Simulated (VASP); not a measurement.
Here is a VASP 6.6.1 calculation.

The input INCAR:

```
ALGO = Normal
EDIFF = 1E-7
ENCUT = 520
GGA = PE
ISIF = 2
ISMEAR = 0
LASPH = True
LCHARG = False
LREAL = False
LWAVE = False
NBANDS = 27
NELM = 80
PREC = Accurate
SIGMA = 0.1
```

KPOINTS

```
k-points
0
Gamma
  4 4 4
```

Contents of POSCAR:

```
Te4W
1.0
   -3.3974755000      3.3974755000      3.3974755000
    3.3974755000     -3.3974755000      3.3974755000
    3.3974755000      3.3974755000     -3.3974755000
Te W
4 1
Direct
    0.0000000000      0.0000000000      0.5000000000
    0.5000000000      0.0000000000      0.0000000000
    0.0000000000      0.5000000000      0.0000000000
    0.5000000000      0.5000000000      0.5000000000
    0.0000000000      0.0000000000      0.0000000000
```

Potentials or basis: VASP PAW PBE potentials, release 64 (Te, W_sv).

Run with:

```console
$ cat potpaw_PBE.64/Te/POTCAR potpaw_PBE.64/W_sv/POTCAR > POTCAR
$ mpirun -np 1 vasp_std > vasp.out
```

(1) Estimate the band gap on the k mesh.

(2) Estimate the pressure.

## Answers

(1) zero (bands 19 and 20 overlap by 2.10 eV).

(2) -2.5 GPa.

Caveat: spin-orbit coupling is left out, which moves the levels of the heavy elements.

Time and hardware: the PBE single point behind this (5 atoms in its input) took 37 s (wall time) on one MPI rank of AMD EPYC 9R14 (Zen 4). The host was shared, so the time is rough.
